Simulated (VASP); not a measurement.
Here is a VASP 6.6.1 calculation.

Contents of INCAR:

```
PREC = Accurate ; ENCUT = 600
EDIFF = 1E-6 ; ISMEAR = 0
SIGMA = 0.1 ; LREAL = False
LASPH = True ; NELM = 120
ALGO = Normal ; ISIF = 2
LWAVE = False ; LCHARG = False
GGA = PE ; NBANDS = 20
GGA_COMPAT = False
```

KPOINTS

```
Automatic mesh
0
Gamma
  6 6 6
```

Contents of POSCAR:

```
Al2O3
1.0
    2.0526288000      1.1850857900      2.4664977800
   -2.0526288000      1.1850857900      2.4664977800
    0.0000000000     -2.3701715800      2.4664977800
Al O
2 3
Direct
    0.3349770000      0.3349770000      0.3349770000
    0.6650230000      0.6650230000      0.6650230000
    0.1612730000      0.8387270000      0.5000000000
    0.5000000000      0.1612730000      0.8387270000
    0.8387270000      0.5000000000      0.1612730000
```

Potentials or basis: VASP PAW PBE potentials, release 64 (Al, O).

Command:

```bash
$ cat potpaw_PBE.64/Al/POTCAR potpaw_PBE.64/O/POTCAR > POTCAR
$ mpirun -np 1 vasp_std > vasp.out
```

Question: Estimate the pressure.

Answer: 72.5 GPa.

Question: What does it give for the largest force?

Answer: 2.015 eV/Å.

Stress tensor (GPa, compression positive):
```
110.23   0.00   0.00
  0.00 110.23   0.00
  0.00   0.00  -3.08
```

Caveat: forces of over 1 eV/Å act on the atoms, so gaps and moduli don't describe the material at rest.

Run time: the PBE single point behind this (5 atoms in its input) took 12 s (wall time) on one MPI rank of Intel Xeon 6975P-C (Granite Rapids). The host was shared with other jobs.
